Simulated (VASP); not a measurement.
A run of VASP 6.6.1 is set up as follows.

The input INCAR:

```
PREC     = Accurate       # precision mode
ENCUT    = 520            # plane-wave cutoff, eV
EDIFF    = 1E-6           # SCF threshold, eV
ISMEAR   = -1             # smearing method
SIGMA    = 0.05           # smearing width, eV
LREAL    = F              # projectors in reciprocal space
LASPH    = T              # aspherical terms in the spheres
NELM     = 120            # most SCF steps
ALGO     = Normal         # electronic algorithm
ISIF     = 2              # what is computed and relaxed
LWAVE    = F              # write WAVECAR
LCHARG   = F              # write CHGCAR
GGA      = PS             # functional
NBANDS   = 16             # bands
GGA_COMPAT= F
```

KPOINTS

```
Automatic mesh
0
Gamma
  3 4 5
```

Contents of POSCAR:

```
MgSe
1.0
   -2.6352750000      5.4620330000      2.7626700000
    2.8096720000      0.0670060000      2.8030540000
    2.8321540000      2.8071940000      0.0445240000
Mg Se
2 2
Direct
    1.0159239411      0.9428241886     -0.0359291055
    0.5248673161      0.5254466001     -0.0163143965
    0.2430813724      0.6777702860      0.4369480151
    0.7764052932      0.2619146258      0.4437280842
```

Potentials or basis: VASP PAW PBE potentials, release 64 (Mg, Se).

Launch:

```sh
$ cat potpaw_PBE.64/Mg/POTCAR potpaw_PBE.64/Se/POTCAR > POTCAR
$ mpirun -np 1 vasp_std > vasp.out
```

Q: Predict the pressure.

A: 0.1 GPa.

Q: Estimate the largest force.

A: 0.997 eV/Å.

Q: Predict the band gap on the k mesh.

A: 1.98 eV (least direct gap 2.02 eV).

Forces in eV/Å, atoms in the order of the input:
```
Mg  -0.028 -0.281  0.535
Mg  -0.752 -0.257 -0.123
Se   0.501  0.751  0.422
Se   0.278 -0.213 -0.835
```

Caveat: the PAW data sets were made with another functional, which shifts forces and pressure a little. A k mesh can miss the band edges.

Time and hardware: the PBEsol single point behind this (4 atoms in its input) took 32 s (wall time) on one MPI rank of Intel Xeon Platinum 8375C (Ice Lake). The host was shared with other jobs, which can slow a run.
